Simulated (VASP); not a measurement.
# MgO2 (R-3m) in VASP: single point with PBEsol

Aim: the single point of MgO2 with PBEsol.

Everything below comes from runs of VASP 6.6.1. Logs are shortened: lines on timing, memory, paths and dates and some standing lists are left out, and cuts for length are marked.

### Step 1. The cell of the first run

The structure is trigonal, space group R-3m (No. 166). The conventional cell has a = 3.168 Å, b = 3.168 Å, c = 10.371 Å, α = 90.00°, β = 90.00°, γ = 120.00°. Within 2.8 Å of Mg (site symmetry -3m) lie 6 O at 2.08 Å. O (site symmetry 3m) has 1 O at 1.47 Å within 2.0 Å.

### Step 2. Single point, PBEsol

Input file INCAR:

```
  PREC = Accurate
  ENCUT = 600
  EDIFF = 1E-6
  ISMEAR = 0
  SIGMA = 0.05
  LREAL = False
  LASPH = True
  NELM = 120
  ALGO = Normal
  ISIF = 2
  LWAVE = False
  LCHARG = False
  GGA = PS
  NBANDS = 31
  GGA_COMPAT = False
```

Input file KPOINTS:

```
Automatic mesh
0
Gamma
  10 10 3
```

Input file POSCAR:

```
MgO2
1.0
   -1.5839843869     -2.7435414365      0.0000000000
    1.5839843869     -2.7435414365      0.0000000000
    0.0000000000      0.0000000000     10.3706364890
Mg O
3 6
Direct
    1.0000000000      1.0000000000      0.0000000000
    0.3333333333      0.3333333333      0.3333333333
    0.6666666667      0.6666666667      0.6666666667
    1.0000000000      1.0000000000      0.4291840376
    0.3333333333      0.3333333333      0.7625173709
    0.6666666667      0.6666666667      0.0958507043
    1.0000000000      1.0000000000      0.5708159624
    0.3333333333      0.3333333333      0.9041492957
    0.6666666667      0.6666666667      0.2374826291
```

Potentials or basis: VASP PAW PBE potentials, release 64 (Mg, O).

On the command line:

```bash
$ cat potpaw_PBE.64/Mg/POTCAR potpaw_PBE.64/O/POTCAR > POTCAR
$ mpirun -np 1 vasp_std > vasp.out
```

OUTCAR:

```text
PREC = Accurate
   ENCUT = 600
   EDIFF = 1E-6
   ISMEAR = 0
   LREAL = False
   LASPH = True
   NELM = 120
   ISIF = 2
   GGA = PS

 ion  position               nearest neighbor table
   1  0.000  0.000  0.000-   6 2.08   8 2.08   6 2.08   6 2.08   8 2.08   8 2.08
   2  0.333  0.333  0.333-   9 2.08   9 2.08   9 2.08   4 2.08   4 2.08   4 2.08
   3  0.667  0.667  0.667-   5 2.08   5 2.08   5 2.08   7 2.08   7 2.08   7 2.08
   4  0.000  0.000  0.429-   7 1.47   2 2.08   2 2.08   2 2.08
   5  0.333  0.333  0.763-   8 1.47   3 2.08   3 2.08   3 2.08
   6  0.667  0.667  0.096-   9 1.47   1 2.08   1 2.08   1 2.08
   7  0.000  0.000  0.571-   4 1.47   3 2.08   3 2.08   3 2.08
   8  0.333  0.333  0.904-   5 1.47   1 2.08   1 2.08   1 2.08
   9  0.667  0.667  0.237-   6 1.47   2 2.08   2 2.08   2 2.08

  LATTYP: Found a hexagonal cell.
 ALAT       =     3.1679687738
 C/A-ratio  =     3.2735917648

  Lattice vectors:

 A1 = (  -1.5839843869,   2.7435414365,   0.0000000000)
 A2 = (  -1.5839843869,  -2.7435414365,   0.0000000000)
 A3 = (   0.0000000000,   0.0000000000,  10.3706364890)

Analysis of symmetry for initial positions (statically):
=====================================================================
 Subroutine PRICEL returns following result:

  LATTYP: Found a trigonal (rhomboedric) cell.
 ALAT       =     3.9109274209
 COS(alpha) =     0.6719256509

  Lattice vectors:

 A1 = (  -1.5839843869,   0.9145138123,   3.4568788293)
 A2 = (   0.0000000000,  -1.8290276242,   3.4568788293)
 A3 = (   1.5839843869,   0.9145138118,   3.4568788304)

   3 primitive cells build up your supercell.

 Routine SETGRP: Setting up the symmetry group for a
 hexagonal supercell.

 Subroutine GETGRP returns: Found 12 space group operations
 (whereof 12 operations were pure point group operations)
 out of a pool of 24 trial point group operations.

The static configuration has the point symmetry D_3d.

Analysis of symmetry for dynamics (positions and initial velocities):
=====================================================================
 Subroutine PRICEL returns following result:

  LATTYP: Found a trigonal (rhomboedric) cell.
 ALAT       =     3.9109274209
 COS(alpha) =     0.6719256509

  Lattice vectors:

 A1 = (  -1.5839843869,   0.9145138123,   3.4568788293)
 A2 = (   0.0000000000,  -1.8290276242,   3.4568788293)
 A3 = (   1.5839843869,   0.9145138118,   3.4568788304)

   3 primitive cells build up your supercell.

 Routine SETGRP: Setting up the symmetry group for a
 hexagonal supercell.

 Subroutine GETGRP returns: Found 12 space group operations
 (whereof 12 operations were pure point group operations)
 out of a pool of 24 trial point group operations.

The dynamic configuration has the point symmetry D_3d.

 Subroutine INISYM returns: Found 12 space group operations
 (whereof 12 operations are pure point group operations),
 and found     3 'primitive' translations

----------------------------------------------------------------------------------------

                                     Primitive cell

  volume of cell :      30.0453

  direct lattice vectors                    reciprocal lattice vectors
    -1.583984387  0.914513812  3.456878829    -0.315659677  0.182246200  0.096426097
     0.000000000 -1.829027624  3.456878829    -0.000000000 -0.364492399  0.096426097
     1.583984387  0.914513812  3.456878830     0.315659677  0.182246200  0.096426097

  length of vectors
     3.910927421  3.910927421  3.910927422     0.377031433  0.377031433  0.377031433

  position of ions in fractional coordinates (direct lattice)
     0.000000000  0.000000000  0.000000000
     0.429184038  0.429184038  0.429184038
     0.570815962  0.570815962  0.570815962

  ion indices of the primitive-cell ions
   primitive index   ion index
                 1           1
                 2           4
                 3           7

----------------------------------------------------------------------------------------

 KPOINTS: Automatic mesh

Automatic generation of k-mesh.
 Grid dimensions read from file:
 generate k-points for:   10   10    3

 Generating k-lattice:

  Cartesian coordinates                     Fractional coordinates (reciprocal lattice)
    -0.031565968 -0.018224620  0.000000000     0.100000000  0.000000000  0.000000000
     0.031565968 -0.018224620  0.000000000     0.000000000  0.100000000  0.000000000
     0.000000000  0.000000000  0.032142032     0.000000000  0.000000000  0.333333333

  Length of vectors
     0.036449240  0.036449240  0.032142032

  Shift w.r.t. Gamma in fractional coordinates (k-lattice)
     0.000000000  0.000000000  0.000000000

 Subroutine IBZKPT returns following result:
 ===========================================

 Found     36 irreducible k-points:

 Following reciprocal coordinates:
            Coordinates               Weight
  0.000000  0.000000  0.000000      1.000000
  0.100000  0.000000  0.000000      6.000000
  0.200000  0.000000  0.000000      6.000000
  0.300000  0.000000  0.000000      6.000000
  0.400000  0.000000  0.000000      6.000000
  0.500000 -0.000000  0.000000      3.000000
[... 16 lines left out ...]
  0.400000  0.400000  0.333333      6.000000
  0.500000 -0.000000  0.333333      6.000000
 [... further k-points ...]
   k-points           NKPTS =     36   k-points in BZ     NKDIM =     36   number of bands    NBANDS=     31
   number of dos      NEDOS =    301   number of ions     NIONS =      9
   total plane-waves  NPLWV =  65856
   dimension x,y,z NGX =    28 NGY =   28 NGZ =   84
   dimension x,y,z NGXF=    56 NGYF=   56 NGZF=  168
   ions per type =               3   6
   NGX,Y,Z   is equivalent  to a cutoff of  14.69, 14.69, 13.47 a.u.
   NGXF,Y,Z  is equivalent  to a cutoff of  29.39, 29.39, 26.93 a.u.
 SYSTEM =  unknown system
   PREC   = accura    normal or accurate (medium, high low for compatibility)
   ISTART =      0    job   : 0-new  1-cont  2-samecut
   ICHARG =      2    charge: 1-file 2-atom 10-const
   ISPIN  =      1    spin polarized calculation?
   LNONCOLLINEAR =      F non collinear calculations
   LSORBIT =      F    spin-orbit coupling
   LASPH  =      T    aspherical Exc in radial PAW
   ENCUT  =  600.0 eV  44.10 Ry    6.64 a.u.   6.33  6.33 20.71*2*pi/ulx,y,z
   NELM   =    120;   NELMIN=  2; NELMDL= -5     # of ELM steps
   EDIFF  = 0.1E-05   stopping-criterion for ELM
   LREAL  =      F    real-space projection
   EDIFFG = 0.1E-04   stopping-criterion for IOM
   NSW    =      0    number of steps for IOM
   IBRION =     -1    ionic relax: 0-MD 1-quasi-New 2-CG
   NFREE  =      0    steps in history (QN), initial steepest desc. (CG)
   ISIF   =      2    stress and relaxation
   ISYM   =      2    0-nonsym 1-usesym 2-fastsym
   POTIM  = 0.5000    time-step for ionic-motion
   TEBEG  =    0.0;   TEEND  =   0.0 temperature during run
   PSTRESS=    0.0 pullay stress
   NELECT =      42.0000    total number of electrons
   NUPDOWN=      -1.0000    fix difference up-down
   EMIN   =  10.00;   EMAX   =-10.00  energy-range for DOS
   EFERMI =   0.00;   METHOD = LEGACY
   ISMEAR =     0;   SIGMA  =   0.05  broadening in eV -4-tet -1-fermi 0-gaus
   EFERMI_NEDOS =   21; number of points for ismear=-14 and -15
   IALGO  =     38    algorithm
   IMIX   =      4    mixing-type and parameters
     AMIX     =   0.40;   BMIX     =  1.00
     AMIX_MAG =   1.60;   BMIX_MAG =  1.00
  volume/ion in A,a.u.               =      10.02        67.59
  Fermi-wavevector in a.u.,A,eV,Ry     =   1.269186  2.398414 21.916720  1.610833
  Thomas-Fermi vector in A             =   2.402241
   LORBIT       =      0    0 simple, 1 ext, 2 COOP (PROOUT), +10 PAW based schemes
   GGA     = PS    functional components
   LHFCALC =     F    Hartree Fock is set to
   AEXX    =    0.0000 exact exchange contribution
   IVDW    =     0    specifies the selected vdW correction
   LEPSILON=     F    determine dielectric tensor
   LRPA    =     F    only Hartree local field effects (RPA)
 non-spin polarized calculation
 Gauss-broadening in eV      SIGMA  =   0.05
  energy-cutoff  :      600.00
  volume of cell :       90.14
 maximum number of plane-waves:      3041
 NGX is ok and might be reduce to    28

 number of electron      41.9999998 magnetization

 Free energy of the ion-electron system (eV)
  ---------------------------------------------------
  ext. energy  EPLUGINS =         0.00000000
  ---------------------------------------------------
  free energy    TOTEN  =       -51.68293955 eV

  energy without entropy =      -51.68293955  energy(sigma->0) =      -51.68293955

 E-fermi :   3.2109     XC(G=0): -10.6180

 val. band max:        2.9353580578   @ k =   0.1000   0.0000   0.3333
 cond. band min:       5.4574256227   @ k =   0.0000   0.0000   0.3333
 fundamental gap:      2.5220675649
 Fermi energy:         3.2108500592

 k-point     1 :       0.0000    0.0000    0.0000
  band No.  band energies     occupation
      1     -18.7354      2.00000
      2     -18.3760      2.00000
      3     -18.3760      2.00000
      4     -12.8994      2.00000
      5     -12.8994      2.00000
      6     -11.5401      2.00000
[... 23 lines left out ...]
     30      15.1988      0.00000
     31      16.9164      0.00000

 k-point     2 :       0.1000    0.0000    0.0000
  band No.  band energies     occupation
      1     -18.6921      2.00000
      2     -18.3494      2.00000
      3     -18.3491      2.00000
      4     -12.8475      2.00000
      5     -12.8460      2.00000
      6     -11.5496      2.00000
[... 23 lines left out ...]
     30      15.4108      0.00000
     31      16.1481      0.00000

 k-point     3 :       0.2000    0.0000    0.0000
  band No.  band energies     occupation
      1     -18.5750      2.00000
      2     -18.2813      2.00000
      3     -18.2781      2.00000
      4     -12.7086      2.00000
      5     -12.6944      2.00000
      6     -11.5839      2.00000
[... 703 lines left out ...]
     30      13.6773      0.00000
     31      14.7421      0.00000

 k-point    24 :       0.5000   -0.0000    0.3333
  band No.  band energies     occupation
      1     -18.1983      2.00000
      2     -18.1359      2.00000
      3     -18.1011      2.00000
      4     -12.2616      2.00000
      5     -12.1295      2.00000
      6     -11.8807      2.00000
[... 23 lines left out ...]
     30      13.8482      0.00000
     31      15.3103      0.00000

 [... further k-points ...]

------------------------ aborting loop because EDIFF is reached ----------------------------------------

  FORCE on cell =-STRESS in cart. coord.  units (eV):
  Direction    XX          YY          ZZ          XY          YZ          ZX
  --------------------------------------------------------------------------------------
  -------------------------------------------------------------------------------------
  Total       -0.5145629     -0.5145629      0.5677022     -0.0000000     -0.0000000      0.0000000
  in kB       -9.1464216     -9.1464216     10.0909793     -0.0000000     -0.0000000      0.0000000
  external PRESSURE =      -2.7339546 kB  Pullay stress =       0.0000000 kB

 VOLUME and BASIS-vectors are now :
 -----------------------------------------------------------------------------
  energy-cutoff  :      600.00
  volume of cell :       90.14
      direct lattice vectors                 reciprocal lattice vectors
    -1.583984387 -2.743541437  0.000000000    -0.315659677 -0.182246200  0.000000000
     1.583984387 -2.743541437  0.000000000     0.315659677 -0.182246200  0.000000000
     0.000000000  0.000000000 10.370636489     0.000000000  0.000000000  0.096426097

 POSITION                                       TOTAL-FORCE (eV/Angst)
 -----------------------------------------------------------------------------------
      0.00000      0.00000      0.00000         0.000000     -0.000000      0.000000
      0.00000     -1.82903      3.45688         0.000000     -0.000000      0.000000
      0.00000     -3.65806      6.91376         0.000000     -0.000000      0.000000
      0.00000      0.00000      4.45091         0.000000      0.000000     -0.221334
      0.00000     -1.82903      7.90779         0.000000      0.000000     -0.221334
      0.00000     -3.65806      0.99403         0.000000     -0.000000     -0.221334
      0.00000      0.00000      5.91972         0.000000      0.000000      0.221334
      0.00000     -1.82903      9.37660        -0.000000      0.000000      0.221334
      0.00000     -3.65806      2.46285        -0.000000      0.000000      0.221334
 -----------------------------------------------------------------------------------
    total drift:                               -0.000000     -0.000000      0.000000

  FREE ENERGIE OF THE ION-ELECTRON SYSTEM (eV)
  ---------------------------------------------------
  free  energy   TOTEN  =       -51.6829395528 eV

  energy  without entropy=      -51.6829395528  energy(sigma->0) =      -51.68293955
```

Wall time 3.1 min (1 thread of Intel Xeon 8481C, shared host); peak memory 0.29 GiB.

Results:

```yaml
Free_energy: -51.6829 eV
Pressure: -0.3 GPa
Largest_force: 0.221 eV/Å
Band_gap_on_the_k_mesh: 2.52 eV
```

Forces in eV/Å, atoms in the order of the input:
```
Mg   0.000  0.000  0.000
Mg   0.000  0.000  0.000
Mg   0.000  0.000  0.000
O    0.000  0.000 -0.221
O    0.000  0.000 -0.221
O    0.000  0.000 -0.221
O    0.000  0.000  0.221
O    0.000  0.000  0.221
O    0.000  0.000  0.221
```

Caveat: the PAW data sets were made with another functional, which shifts forces and pressure a little.
